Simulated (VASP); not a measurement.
**ZrB2: single point with PBEsol**

The system is ZrB2.

```
Zr B
1.0
     3.17000    0.00000    0.00000
    -1.58500    2.74530    0.00000
     0.00000    0.00000    3.53300
Zr B
1 2
Direct
  0.00000 0.00000 0.00000
  0.33333 0.66667 0.50000
  0.66667 0.33333 0.50000
```

```
Program             : VASP 6.6.1
Task                : single point
Functional          : PBEsol
Potentials or basis : VASP PAW PBE potentials, release 64 (Zr_sv, B)
Cutoff              : 500 eV
k mesh              : 10 × 10 × 8
Occupations         : fermi-dirac, width 0.1 eV
Spin                : no spin polarisation
```

| Quantity | Value |
| --- | --- |
| Pressure | -3.7 GPa |
| Band gap on the k mesh | zero (bands 9 and 10 overlap by 0.80 eV) |

Stress tensor (GPa, compression positive):
```
-3.60  0.00  0.00
 0.00 -3.60  0.00
 0.00  0.00 -3.92
```

Levels at points of the mesh, in eV from the Fermi level:
| k point | band 7 | band 8 | band 9 | band 10 | band 11 | band 12 |
| --- | --- | --- | --- | --- | --- | --- |
| (0.00, 0.00, 0.00) | -2.54 | -2.54 | -2.24 | 3.48 | 3.48 | 4.28 |
| (0.50, 0.00, 0.00) | -3.82 | -2.95 | -2.63 | 2.34 | 2.38 | 5.03 |
| (0.00, 0.00, 0.50) | -0.85 | -0.85 | 0.39 | 0.39 | 0.85 | 0.85 |
| (0.50, 0.00, 0.50) | -4.52 | -4.06 | -1.90 | 3.82 | 4.17 | 5.40 |

Run time: 20 s on 1 thread of Intel Xeon 8481C, on a shared host, peak memory 0.16 GiB.

Caveat: the cell stands under tension; the PAW data sets were made with another functional, which shifts forces and pressure a little.
